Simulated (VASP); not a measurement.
Runs of VASP 6.6.1 on La. The structure is that of space group P6/mmm (No. 191), or close to it. The cells are those of the table. This isn't the form of La at room conditions, which is double hcp.

```csv
level,cell,gap on the mesh (eV),pressure (GPa)
PBE,"a = 3.011, b = 3.011, c = 2.824 Å, angles 90.0, 90.0, 120.0°, 1 atom",none,(a)
RPBE+D3(BJ),"a = 3.388, b = 3.388, c = 3.346 Å, angles 90.0, 90.0, 120.0°, 1 atom",none,-18.4
PBE,"a = 3.499, b = 3.499, c = 3.485 Å, angles 90.0, 90.0, 120.0°, 1 atom",none,0.0
PBE,"a = 3.388, b = 3.388, c = 3.346 Å, angles 90.0, 90.0, 120.0°, 1 atom",none,3.1
```

Alike in all rows: task single point; potentials or basis VASP PAW PBE potentials, release 64 (La); no spin polarisation; k mesh 12 × 12 × 11; cutoff (eV) 500; smearing fermi-dirac 0.08 eV.

Fill in the values left out.

(a) 30.1.

Caveats: spin-orbit coupling is left out, which moves the levels of the heavy elements; the cell stands under pressure (at least some runs); three body term missing (at least some runs); the cell stands under tension (at least some runs); the dispersion term is far too large for a dense solid, which distorts pressure and volume (at least some runs); the PAW data sets were made with another functional, which shifts forces and pressure a little (at least some runs).

A k mesh can miss the band edges, and the runs leave out spin-orbit coupling on La.

A gap of «none» marks levels without a gap at the run's occupations.

Wall time of the runs: PBE single point (3 runs), 10 to 26 s each; RPBE+D3(BJ) single point, 25 s. They ran on one MPI rank of Intel Xeon 8481C. Launch command: `mpirun -np 1 vasp_std > vasp.out`. The times give a sense of scale, and aren't a controlled comparison. The hosts were shared, so the times are rough.
